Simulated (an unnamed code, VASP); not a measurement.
## Two plane-wave programs on GaSb

```
Ga Sb
1.0
     0.00000    2.69086    2.69086
     2.69086    0.00000    2.69086
     2.69086    2.69086    0.00000
Ga Sb
1 1
Direct
  0.00000 0.00000 0.00000
  0.75000 0.75000 0.75000
```

Alike in both runs: task relaxation of cell and atoms; functional PBE; k mesh 6 × 6 × 6; occupations gaussian, width 0.1 eV; no spin polarisation.

|  | VASP | unnamed code |
| --- | --- | --- |
| version | VASP 6.6.1 | unnamed code |
| potentials or method | VASP PAW PBE potentials, release 64 (Ga_d, Sb), cutoff 500 eV | scalar-relativistic, plane waves, PAW |
| valence electrons in the cell | 18 | 28 |

The unnamed code gave:

```
gap on the k mesh at the Fermi level, each at its own relaxed structure (eV) : none
relaxed volume (Å³/atom)                                                     : 30.04
relaxed cell length with the largest relative difference (Å)                 : 4.396
```

Q: Estimate VASP's values.

A: gap on the k mesh at the Fermi level, each at its own relaxed structure (eV): none; relaxed volume (Å³/atom): 29.94; relaxed cell length with the largest relative difference (Å): 4.391.

A gap of «none» marks a metal or a gap that the smearing closes. VASP's potentials hold 18 valence electrons a cell and the unnamed code's 28, so a difference there can come from the potentials and not from the codes.

Neither program's run includes spin-orbit coupling. Noted on VASP's run: the volume moved by over 15 %.

Time and hardware:

- unnamed code: 12 s of wall time on 1 thread of an Arm Neoverse V2, started by `dft run input.yaml --threads 1 --pin off --max-ram 2560MiB --backend cpu --events-out ev --progress --plain --runs-dir out`.

Each run was timed once on a shared host, so it is rough. The unnamed code's time covers its whole relaxation, of 9 steps. The unnamed code was a development build. These times show the scale of the cost.
